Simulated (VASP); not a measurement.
Input of a VASP 6.6.1 run:

INCAR

```
SYSTEM = Mo3N2
ALGO     = Normal         ! electronic algorithm
EDIFF    = 1E-7           ! SCF threshold, eV
ENCUT    = 520            ! plane-wave cutoff, eV
GGA      = PE             ! functional
ISIF     = 2              ! what is computed and relaxed
ISMEAR   = 0              ! smearing method
ISPIN    = 2              ! spin polarisation
LASPH    = .TRUE.         ! aspherical terms in the spheres
LCHARG   = .FALSE.        ! write CHGCAR
LMAXMIX  = 4              ! l up to which the mixer works
LORBIT   = 11             ! projections on sites
LREAL    = .FALSE.        ! projectors in reciprocal space
LWAVE    = .FALSE.        ! write WAVECAR
MAGMOM   = 1 1 1 0 0      ! initial moments
NBANDS   = 38             ! bands
NELM     = 150            ! most SCF steps
PREC     = Accurate       ! precision mode
SIGMA    = 0.1            ! smearing width, eV
```

Contents of KPOINTS:

```
k-points
0
G
  4 4 4
  0 0 0
```

The input POSCAR:

```
Mo3N2
1.0
    4.2135579600      0.0000000000      0.0000000000
    0.0000000000      4.2135579600      0.0000000000
    0.0000000000      0.0000000000      4.2135579600
Mo N
3 2
Direct
    0.5000000000      0.0000000000      0.0000000000
    0.0000000000      0.5000000000      0.0000000000
    0.0000000000      0.0000000000      0.5000000000
    0.5000000000      0.5000000000      0.5000000000
    0.0000000000      0.0000000000      0.0000000000
```

Potentials or basis: VASP PAW PBE potentials, release 64 (Mo_sv, N).

The run is started by

```console
$ cat potpaw_PBE.64/Mo_sv/POTCAR potpaw_PBE.64/N/POTCAR > POTCAR
$ mpirun -np 1 vasp_std > vasp.out
```

Task: Estimate the pressure.

Result: -24.1 GPa.

Task: Estimate the net moment.

Result: 0.00 μB per cell.

Task: Predict the band gap on the k mesh.

Result: Zero (filled and empty bands overlap).

Caveat: the k points lie up to 0.37 Å⁻¹ apart, too coarse for converged energies and pressures of a metal.

Run time: a run of the PBE single point behind this (5 atoms in its input) took 54 s on one MPI rank of Intel Xeon Platinum 8259CL (Skylake/Cascade Lake). The host was shared with other jobs, which can slow a run.
